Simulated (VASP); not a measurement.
# Al3InSb4 (I-42m) in VASP: notebook

Al3InSb4 is run at these levels: PBE, r2SCAN; tasks: single point.

All numbers are computed with VASP 6.6.1; they aren't measurements. Logs are shortened: lines on timing, memory, paths and dates and some standing lists are left out, and cuts for length are marked.

## 1. The cell of the first run

Symmetry: I-42m, No. 121, tetragonal system. Conventional cell: a = 6.384 Å, b = 6.384 Å, c = 12.757 Å, α = 90.00°, β = 90.00°, γ = 90.00°. Al (site symmetry -4) has 4 Sb at 2.73 Å within 3.6 Å. Al (site symmetry -42m) has 4 Sb at 2.72 Å within 3.6 Å. Within 3.6 Å of Sb (site symmetry m) lie 3 Al at 2.72 to 2.73 Å and 1 In at 2.88 Å. In (site symmetry -42m) has 4 Sb at 2.88 Å within 3.8 Å.

## 2. Single point, PBE (32.49 Å³/atom)

INCAR

```
ALGO = Normal ; EDIFF = 1E-6
ENCUT = 500 ; GGA = PE
GGA_COMPAT = F ; ISIF = 2
ISMEAR = 0 ; LASPH = T
LCHARG = T ; LELF = T
LREAL = F ; LVHAR = T
LWAVE = F ; NBANDS = 31
NELM = 120 ; PREC = Accurate
SIGMA = 0.01
```

KPOINTS

```
k-points
0
Gamma
  6 6 6
```

POSCAR

```
Al3InSb4
1.0
   -3.1920106284      3.1920106284      6.3782809006
    3.1920106284     -3.1920106284      6.3782809006
    3.1920106284      3.1920106284     -6.3782809006
Al Sb In
3 4 1
Direct
    0.7500000000      0.2500000000      0.5000000000
    0.5000000000      0.5000000000      0.0000000000
    0.2500000000      0.7500000000      0.5000000000
    0.1315833929      0.6096046381      0.0000000000
    0.8684166071      0.8684166071      0.4780212451
    0.6096046381      0.1315833929      0.0000000000
    0.3903953619      0.3903953619      0.5219787549
    0.0000000000      0.0000000000      0.0000000000
```

Potentials or basis: VASP PAW PBE potentials, release 64 (Al, Sb, In_d).

Launch:

```console
> cat potpaw_PBE.64/Al/POTCAR potpaw_PBE.64/Sb/POTCAR potpaw_PBE.64/In_d/POTCAR > POTCAR
> mpirun -np 1 vasp_std > vasp.out
```

OUTCAR:

```text
EDIFF = 1E-6
   ENCUT = 500
   GGA = PE
   ISIF = 2
   ISMEAR = 0
   LASPH = T
   LREAL = F
   NELM = 120
   PREC = Accurate

 ion  position               nearest neighbor table
   1  0.750  0.250  0.500-   5 2.73   4 2.73   6 2.73   7 2.73
   2  0.500  0.500  0.000-   7 2.72   6 2.72   4 2.72   5 2.72
   3  0.250  0.750  0.500-   5 2.73   6 2.73   4 2.73   7 2.73
   4  0.132  0.610  0.000-   2 2.72   3 2.73   1 2.73   8 2.88
   5  0.868  0.868  0.478-   2 2.72   1 2.73   3 2.73   8 2.88
   6  0.610  0.132  0.000-   2 2.72   1 2.73   3 2.73   8 2.88
   7  0.390  0.390  0.522-   2 2.72   1 2.73   3 2.73   8 2.88
   8  0.000  0.000  0.000-   4 2.88   6 2.88   7 2.88   5 2.88

  LATTYP: Found a body centered tetragonal cell.
 ALAT       =     6.3840212568
 C/A-ratio  =     1.9982016488

  Lattice vectors:

 A1 = (  -3.1920106284,   3.1920106284,   6.3782809006)
 A2 = (   3.1920106284,  -3.1920106284,   6.3782809006)
 A3 = (   3.1920106284,   3.1920106284,  -6.3782809006)

Analysis of symmetry for initial positions (statically):
=====================================================================
 Subroutine PRICEL returns:
 Original cell was already a primitive cell.

 Routine SETGRP: Setting up the symmetry group for a
 body centered tetragonal supercell.

 Subroutine GETGRP returns: Found  8 space group operations
 (whereof  8 operations were pure point group operations)
 out of a pool of 16 trial point group operations.

The static configuration has the point symmetry D_2d.

Analysis of symmetry for dynamics (positions and initial velocities):
=====================================================================
 Subroutine PRICEL returns:
 Original cell was already a primitive cell.

 Routine SETGRP: Setting up the symmetry group for a
 body centered tetragonal supercell.

 Subroutine GETGRP returns: Found  8 space group operations
 (whereof  8 operations were pure point group operations)
 out of a pool of 16 trial point group operations.

The dynamic configuration has the point symmetry D_2d.

 Subroutine INISYM returns: Found  8 space group operations
 (whereof  8 operations are pure point group operations),
 and found     1 'primitive' translations

----------------------------------------------------------------------------------------

                                     Primitive cell

  volume of cell :     259.9515

  direct lattice vectors                    reciprocal lattice vectors
    -3.192010628  3.192010628  6.378280901     0.000000000  0.156641082  0.078391029
     3.192010628 -3.192010628  6.378280901     0.156641082  0.000000000  0.078391029
     3.192010628  3.192010628 -6.378280901     0.156641082  0.156641082  0.000000000

  length of vectors
     7.814111015  7.814111015  7.814111015     0.175161588  0.175161588  0.221523943

  position of ions in fractional coordinates (direct lattice)
     0.750000000  0.250000000  0.500000000
     0.500000000  0.500000000  0.000000000
     0.250000000  0.750000000  0.500000000
     0.131583393  0.609604638  0.000000000
     0.868416607  0.868416607  0.478021245
     0.609604638  0.131583393  0.000000000
     0.390395362  0.390395362  0.521978755
     0.000000000  0.000000000  0.000000000

  ion indices of the primitive-cell ions
   primitive index   ion index
                 1           1
                 2           2
                 3           3
                 4           4
                 5           5
                 6           6
                 7           7
                 8           8

----------------------------------------------------------------------------------------

 KPOINTS: k-points

Automatic generation of k-mesh.
 Grid dimensions read from file:
 generate k-points for:    6    6    6

 Generating k-lattice:

  Cartesian coordinates                     Fractional coordinates (reciprocal lattice)
     0.000000000  0.026106847  0.013065171     0.166666667  0.000000000  0.000000000
     0.026106847  0.000000000  0.013065171     0.000000000  0.166666667  0.000000000
     0.026106847  0.026106847  0.000000000     0.000000000  0.000000000  0.166666667

  Length of vectors
     0.029193598  0.029193598  0.036920657

  Shift w.r.t. Gamma in fractional coordinates (k-lattice)
     0.000000000  0.000000000  0.000000000

 Subroutine IBZKPT returns following result:
 ===========================================

 Found     30 irreducible k-points:

 Following reciprocal coordinates:
            Coordinates               Weight
  0.000000  0.000000  0.000000      1.000000
  0.166667  0.000000  0.000000      8.000000
  0.333333  0.000000  0.000000      8.000000
  0.500000  0.000000  0.000000      4.000000
  0.166667  0.166667 -0.000000      8.000000
  0.333333  0.166667  0.000000     16.000000
[... 16 lines left out ...]
 -0.333333 -0.333333  0.166667      8.000000
 -0.166667 -0.333333  0.166667      8.000000
 [... further k-points ...]
   k-points           NKPTS =     30   k-points in BZ     NKDIM =     30   number of bands    NBANDS=     31
   number of dos      NEDOS =    301   number of ions     NIONS =      8
   total plane-waves  NPLWV = 216000
   dimension x,y,z NGX =    60 NGY =   60 NGZ =   60
   dimension x,y,z NGXF=   120 NGYF=  120 NGZF=  120
   ions per type =               3   4   1
   NGX,Y,Z   is equivalent  to a cutoff of  12.77, 12.77, 12.77 a.u.
   NGXF,Y,Z  is equivalent  to a cutoff of  25.53, 25.53, 25.53 a.u.
 SYSTEM =  unknown system
   PREC   = accura    normal or accurate (medium, high low for compatibility)
   ISTART =      0    job   : 0-new  1-cont  2-samecut
   ICHARG =      2    charge: 1-file 2-atom 10-const
   ISPIN  =      1    spin polarized calculation?
   LNONCOLLINEAR =      F non collinear calculations
   LSORBIT =      F    spin-orbit coupling
   LASPH  =      T    aspherical Exc in radial PAW
   ENCUT  =  500.0 eV  36.75 Ry    6.06 a.u.  14.25 14.25 14.25*2*pi/ulx,y,z
   NELM   =    120;   NELMIN=  2; NELMDL= -5     # of ELM steps
   EDIFF  = 0.1E-05   stopping-criterion for ELM
   LREAL  =      F    real-space projection
   EDIFFG = 0.1E-04   stopping-criterion for IOM
   NSW    =      0    number of steps for IOM
   IBRION =     -1    ionic relax: 0-MD 1-quasi-New 2-CG
   NFREE  =      0    steps in history (QN), initial steepest desc. (CG)
   ISIF   =      2    stress and relaxation
   ISYM   =      2    0-nonsym 1-usesym 2-fastsym
   POTIM  = 0.5000    time-step for ionic-motion
   TEBEG  =    0.0;   TEEND  =   0.0 temperature during run
   PSTRESS=    0.0 pullay stress
   NELECT =      42.0000    total number of electrons
   NUPDOWN=      -1.0000    fix difference up-down
   EMIN   =  10.00;   EMAX   =-10.00  energy-range for DOS
   EFERMI =   0.00;   METHOD = LEGACY
   ISMEAR =     0;   SIGMA  =   0.01  broadening in eV -4-tet -1-fermi 0-gaus
   EFERMI_NEDOS =   21; number of points for ismear=-14 and -15
   IALGO  =     38    algorithm
   IMIX   =      4    mixing-type and parameters
     AMIX     =   0.40;   BMIX     =  1.00
     AMIX_MAG =   1.60;   BMIX_MAG =  1.00
  volume/ion in A,a.u.               =      32.49       219.28
  Fermi-wavevector in a.u.,A,eV,Ry     =   0.891649  1.684972 10.817143  0.795038
  Thomas-Fermi vector in A             =   2.013496
   LORBIT       =      0    0 simple, 1 ext, 2 COOP (PROOUT), +10 PAW based schemes
   GGA     = PE    functional components
   LHFCALC =     F    Hartree Fock is set to
   AEXX    =    0.0000 exact exchange contribution
   IVDW    =     0    specifies the selected vdW correction
   LEPSILON=     F    determine dielectric tensor
   LRPA    =     F    only Hartree local field effects (RPA)
 non-spin polarized calculation
 Gauss-broadening in eV      SIGMA  =   0.01
  energy-cutoff  :      500.00
  volume of cell :      259.95
 maximum number of plane-waves:      6627
 NGX is ok and might be reduce to    60
   NGX = 29   NGY = 29   NGZ = 29

 number of electron      41.9999999 magnetization

 Free energy of the ion-electron system (eV)
  ---------------------------------------------------
  ext. energy  EPLUGINS =         0.00000000
  ---------------------------------------------------
  free energy    TOTEN  =       -31.54368107 eV

  energy without entropy =      -31.54368107  energy(sigma->0) =      -31.54368107

 E-fermi :   4.2641     XC(G=0):  -8.3717

 val. band max:        4.1765025788   @ k =   0.0000   0.0000   0.0000
 cond. band min:       4.7688921978   @ k =   0.0000   0.0000   0.0000
 fundamental gap:      0.5923896190
 Fermi energy:         4.2640523975

 k-point     1 :       0.0000    0.0000    0.0000
  band No.  band energies     occupation
      1     -10.1090      2.00000
      2     -10.1065      2.00000
      3     -10.1065      2.00000
      4     -10.0465      2.00000
      5     -10.0440      2.00000
      6      -6.1205      2.00000
[... 23 lines left out ...]
     30       8.1646      0.00000
     31       8.2162      0.00000

 k-point     2 :       0.1667    0.0000    0.0000
  band No.  band energies     occupation
      1     -10.1092      2.00000
      2     -10.1067      2.00000
      3     -10.1066      2.00000
      4     -10.0464      2.00000
      5     -10.0439      2.00000
      6      -6.0241      2.00000
[... 23 lines left out ...]
     30       7.8644      0.00000
     31       8.4014      0.00000

 k-point     3 :       0.3333    0.0000    0.0000
  band No.  band energies     occupation
      1     -10.1096      2.00000
      2     -10.1070      2.00000
      3     -10.1067      2.00000
      4     -10.0462      2.00000
      5     -10.0438      2.00000
      6      -5.7458      2.00000
[... 23 lines left out ...]
     30       8.3714      0.00000
     31       8.5552      0.00000

 k-point     4 :       0.5000    0.0000    0.0000
  band No.  band energies     occupation
      1     -10.1097      2.00000
      2     -10.1072      2.00000
      3     -10.1067      2.00000
      4     -10.0461      2.00000
      5     -10.0437      2.00000
      6      -5.3474      2.00000
[... 23 lines left out ...]
     30       8.5522      0.00000
     31       8.5566      0.00000

 k-point     5 :       0.1667    0.1667   -0.0000
  band No.  band energies     occupation
      1     -10.1095      2.00000
      2     -10.1067      2.00000
      3     -10.1067      2.00000
      4     -10.0463      2.00000
      5     -10.0439      2.00000
      6      -5.8936      2.00000
[... 23 lines left out ...]
     30       8.1988      0.00000
     31       8.2400      0.00000
[... 542 lines left out ...]
     30       8.2765      0.00000
     31       8.7590      0.00000

 k-point    22 :      -0.1667    0.5000    0.1667
  band No.  band energies     occupation
      1     -10.1097      2.00000
      2     -10.1069      2.00000
      3     -10.1066      2.00000
      4     -10.0462      2.00000
      5     -10.0438      2.00000
      6      -5.5416      2.00000
[... 23 lines left out ...]
     30       8.1352      0.00000
     31       8.3176      0.00000

 k-point    23 :      -0.3333   -0.3333    0.1667
  band No.  band energies     occupation
      1     -10.1097      2.00000
      2     -10.1067      2.00000
      3     -10.1065      2.00000
      4     -10.0463      2.00000
      5     -10.0438      2.00000
      6      -5.6782      2.00000
[... 23 lines left out ...]
     30       8.2462      0.00000
     31       8.7878      0.00000

 k-point    24 :      -0.1667   -0.3333    0.1667
  band No.  band energies     occupation
      1     -10.1094      2.00000
      2     -10.1066      2.00000
      3     -10.1065      2.00000
      4     -10.0464      2.00000
      5     -10.0439      2.00000
      6      -5.8741      2.00000
[... 23 lines left out ...]
     30       7.7549      0.00000
     31       8.3440      0.00000

 [... further k-points ...]
[... 5 lines left out ...]
  --------------------------------------------------------------------------------------
  -------------------------------------------------------------------------------------
  Total       -1.8741478     -1.8741478     -1.8670384      0.0000000      0.0000000      0.0000000
  in kB      -11.5510674    -11.5510674    -11.5072500      0.0000000      0.0000000      0.0000000
  external PRESSURE =     -11.5364616 kB  Pullay stress =       0.0000000 kB

 VOLUME and BASIS-vectors are now :
 -----------------------------------------------------------------------------
  energy-cutoff  :      500.00
  volume of cell :      259.95
      direct lattice vectors                 reciprocal lattice vectors
    -3.192010628  3.192010628  6.378280901     0.000000000  0.156641082  0.078391029
     3.192010628 -3.192010628  6.378280901     0.156641082  0.000000000  0.078391029
     3.192010628  3.192010628 -6.378280901     0.156641082  0.156641082  0.000000000

 POSITION                                       TOTAL-FORCE (eV/Angst)
 -----------------------------------------------------------------------------------
      0.00000      3.19201      3.18914         0.000000     -0.000000      0.000000
      0.00000      0.00000      6.37828         0.000000     -0.000000      0.000000
      3.19201      0.00000      3.18914         0.000000     -0.000000      0.000000
      1.52585     -1.52585      4.72751         0.011176     -0.011176      0.013852
      1.52585      1.52585      8.02906         0.011176      0.011176     -0.013852
     -1.52585      1.52585      4.72751        -0.011176      0.011176      0.013852
      1.66616      1.66616      1.65078        -0.011176     -0.011176     -0.013852
      0.00000      0.00000      0.00000         0.000000     -0.000000      0.000000
 -----------------------------------------------------------------------------------
    total drift:                               -0.000001     -0.000001     -0.000001

  FREE ENERGIE OF THE ION-ELECTRON SYSTEM (eV)
  ---------------------------------------------------
  free  energy   TOTEN  =       -31.5436810669 eV

  energy  without entropy=      -31.5436810669  energy(sigma->0) =      -31.54368107
```

Wall time 11 min (1 thread of Intel Xeon 8259CL, shared host); peak memory 0.63 GiB.

What came out:

| Item | Value |
| --- | --- |
| Free energy | -31.5437 eV |
| Pressure | -1.2 GPa |
| Largest force | 0.021 eV/Å |
| Band gap on the k mesh | 0.59 eV |

Forces in eV/Å, atoms in the order of the input:
```
Al   0.000  0.000  0.000
Al   0.000  0.000  0.000
Al   0.000  0.000  0.000
Sb   0.011 -0.011  0.014
Sb   0.011  0.011 -0.014
Sb  -0.011  0.011  0.014
Sb  -0.011 -0.011 -0.014
In   0.000  0.000  0.000
```

Caveat: spin-orbit coupling is left out, which moves the levels of the heavy elements. A k mesh can miss the band edges.

## 3. Single point, PBE (33.44 Å³/atom)

This run uses another cell than the first one, of 33.44 Å³/atom.

INCAR

```
ALGO = Normal
EDIFF = 1E-6
ENCUT = 500
GGA = PE
GGA_COMPAT = False
ISIF = 2
ISMEAR = 0
LASPH = True
LCHARG = False
LREAL = False
LWAVE = False
NBANDS = 31
NELM = 120
PREC = Accurate
SIGMA = 0.01
```

KPOINTS is that of step 2.

Changes to POSCAR since step 2:

```diff
@@ -2,5 +2,5 @@
 1.0
-   -3.1920106284      3.1920106284      6.3782809006
-    3.1920106284     -3.1920106284      6.3782809006
-    3.1920106284      3.1920106284     -6.3782809006
+   -3.2227049212      3.2227049212      6.4396142872
+    3.2227049212     -3.2227049212      6.4396142872
+    3.2227049212      3.2227049212     -6.4396142872
 Al Sb In
```

Potentials or basis: VASP PAW PBE potentials, release 64 (Al, Sb, In_d).

Launch:

```console
> cat potpaw_PBE.64/Al/POTCAR potpaw_PBE.64/Sb/POTCAR potpaw_PBE.64/In_d/POTCAR > POTCAR
> mpirun -np 1 vasp_std > vasp.out
```

It took 11 min on 1 thread of Intel Xeon 8259CL, shared host; peak memory 0.63 GiB.

Results (log left out):

* Free energy: -31.4629 eV
* Pressure: -2.2 GPa
* Largest force: 0.026 eV/Å
* Band gap on the k mesh: 0.40 eV

Forces in eV/Å, atoms in the order of the input:
```
Al   0.000  0.000  0.000
Al   0.000  0.000  0.000
Al   0.000  0.000  0.000
Sb   0.013 -0.013  0.018
Sb   0.013  0.013 -0.018
Sb  -0.013  0.013  0.018
Sb  -0.013 -0.013 -0.018
In   0.000  0.000  0.000
```

Levels at points of the mesh, in eV from the valence-band top:
```csv
k point,band 18,band 19,band 20,band 21,band 22,band 23,band 24,band 25
"(0.00, 0.00, 0.00)",-1.91,-0.04,0.00,0.00,0.40,1.36,1.44,3.00
"(0.50, 0.00, 0.00)",-1.74,-1.47,-0.96,-0.88,2.35,2.42,2.68,2.74
"(0.50, 0.50, 0.00)",-0.92,-0.81,-0.66,-0.66,0.75,0.94,2.10,2.42
"(0.50, 0.50, 0.50)",-1.38,-1.38,-1.04,-1.04,1.08,1.44,1.44,1.69
```

Caveat: spin-orbit coupling is left out, which moves the levels of the heavy elements. A k mesh can miss the band edges.

## 4. Single point, r2SCAN (28.91 Å³/atom)

This run uses another cell than the first one, of 28.91 Å³/atom.

POSCAR

```
Al3InSb4
1.0
   -3.0700420586      3.0700420586      6.1344489548
    3.0700420586     -3.0700420586      6.1344489548
    3.0700420586      3.0700420586     -6.1344489548
Al Sb In
3 4 1
Direct
    0.7500000000      0.2500000000      0.5000000000
    0.5000000000      0.5000000000      0.0000000000
    0.2500000000      0.7500000000      0.5000000000
    0.1313277124      0.6102334571      0.0000000000
    0.8686722876      0.8686722876      0.4789057447
    0.6102334571      0.1313277124      0.0000000000
    0.3897665429      0.3897665429      0.5210942553
    0.0000000000      0.0000000000      0.0000000000
```

INCAR.step1

```
SYSTEM = Al3InSb4
PREC = Accurate
ENCUT = 550
ISMEAR = 0
SIGMA = 0.01
LREAL = .FALSE.
LASPH = .TRUE.
NELM = 120
NBANDS = 31
GGA = PE
ALGO = Normal
EDIFF = 1E-5
LWAVE = .TRUE.
LCHARG = .FALSE.
GGA_COMPAT = .FALSE.
```

INCAR.step2

```
SYSTEM = Al3InSb4
PREC = Accurate
ENCUT = 550
EDIFF = 1E-6
ISMEAR = 0
SIGMA = 0.01
LREAL = .FALSE.
LASPH = .TRUE.
NELM = 120
ALGO = Normal
ISIF = 2
LWAVE = .FALSE.
LCHARG = .FALSE.
METAGGA = R2SCAN
LMIXTAU = .TRUE.
NBANDS = 31
ISTART = 1
GGA_COMPAT = .FALSE.
```

KPOINTS

```
regular mesh
0
G
  6 6 6
  0 0 0
```

Launch:

```console
> cat potpaw_PBE.64/Al/POTCAR potpaw_PBE.64/Sb/POTCAR potpaw_PBE.64/In_d/POTCAR > POTCAR
> cp INCAR.step1 INCAR
> mpirun -np 1 vasp_std > vasp.out
> cp INCAR.step2 INCAR
> mpirun -np 1 vasp_std > vasp.out
```

Wall time 47 min (1 thread of Intel Xeon 8259CL, shared host); peak memory 0.68 GiB.

It converged, with:

| Property | Result |
| --- | --- |
| Free energy | -147.4145 eV |
| Pressure | 3.9 GPa |
| Largest force | 0.022 eV/Å |
| Band gap on the k mesh | 1.28 eV (least direct gap 1.48 eV) |

Forces in eV/Å, atoms in the order of the input:
```
Al   0.000  0.000  0.000
Al   0.000  0.000  0.000
Al   0.000  0.000  0.000
Sb  -0.008  0.008 -0.018
Sb  -0.008 -0.008  0.018
Sb   0.008 -0.008 -0.018
Sb   0.008  0.008  0.018
In   0.000  0.000  0.000
```

Levels at points of the mesh, in eV from the valence-band top:
```tsv
k point	band 17	band 18	band 19	band 20	band 21	band 22	band 23	band 24	band 25	band 26
(0.00, 0.00, 0.00)	-2.40	-2.40	-0.06	0.00	0.00	1.48	1.56	2.00	3.36	3.36
(0.50, 0.00, 0.00)	-2.23	-2.17	-1.88	-1.19	-1.10	2.90	2.94	3.15	3.19	3.74
(0.50, 0.50, 0.00)	-1.15	-1.14	-1.00	-0.85	-0.84	1.49	1.70	2.65	3.04	3.88
(0.50, 0.50, 0.50)	-2.29	-1.72	-1.72	-1.35	-1.35	1.28	1.46	1.46	1.88	1.89
```

Caveat: the cell stands under pressure; the PAW data sets were made with another functional, which shifts forces and pressure a little; spin-orbit coupling is left out, which moves the levels of the heavy elements.

## 5. Summary

| level | cell | cutoff (eV) | gap on the mesh (eV) | pressure (GPa) | largest force (eV/Å) |
| --- | --- | --- | --- | --- | --- |
| PBE | a = 7.814 Å, angles 131.8, 131.8, 70.6°, 8 atoms | 500 | 0.59 | -1.2 | 0.02 |
| PBE | a = 7.889 Å, angles 131.8, 131.8, 70.6°, 8 atoms | 500 | 0.40 | -2.2 | 0.03 |
| r2SCAN | a = 7.515 Å, angles 131.8, 131.8, 70.6°, 8 atoms | 550 | 1.28 | 3.9 | 0.02 |

Alike in all rows: task single point; potentials or basis VASP PAW PBE potentials, release 64 (Al, Sb, In_d); no spin polarisation; k mesh 6 × 6 × 6; smearing gaussian 0.01 eV.

Caveats: spin-orbit coupling is left out, which moves the levels of the heavy elements; the cell stands under pressure (at least some runs); the PAW data sets were made with another functional, which shifts forces and pressure a little (at least some runs).

Absolute energies hang on the potentials; compare differences alone.
